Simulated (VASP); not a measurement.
## Cs3HS: single point with PBE

Crystal: Cs3HS.

```xyz
5
Lattice="5.6928 0.0000 0.0000 0.0000 5.6928 0.0000 0.0000 0.0000 5.6928" Properties=species:S:1:pos:R:3 pbc="T T T"
S     0.0000    0.0000    0.0000
H     2.8464    2.8464    2.8464
Cs    2.8464    2.8464    0.0000
Cs    2.8464    0.0000    2.8464
Cs    0.0000    2.8464    2.8464
```

* Program: VASP 6.6.1
* Task: single point
* Functional: PBE
* Potentials or basis: VASP PAW PBE potentials, release 64 (S, H, Cs_sv)
* Cutoff: 500 eV
* k mesh: 4 × 4 × 4
* Occupations: gaussian, width 0.05 eV
* Spin: no spin polarisation

```json
{
  "Pressure": "0.1 GPa",
  "Band gap on the k mesh": "2.12 eV"
}
```

Levels at points of the mesh, in eV from the valence-band top:
```csv
k point,band 15,band 16,band 17,band 18,band 19,band 20
"(0.00, 0.00, 0.00)",0.00,0.00,0.00,2.12,2.60,2.60
"(0.50, 0.00, 0.00)",-0.72,-0.22,-0.22,3.38,3.67,3.86
"(0.50, 0.50, 0.00)",-0.42,-0.38,-0.38,3.42,3.42,4.26
"(0.50, 0.50, 0.50)",-0.09,-0.09,-0.07,2.39,2.39,2.39
```

Run time: 64 s on 1 thread of Intel(R) Xeon(R) Processor (Emerald Rapids) (shared host), peak memory 0.25 GiB.

Caveat: spin-orbit coupling is left out, which moves the levels of the heavy elements. A k mesh can miss the band edges.
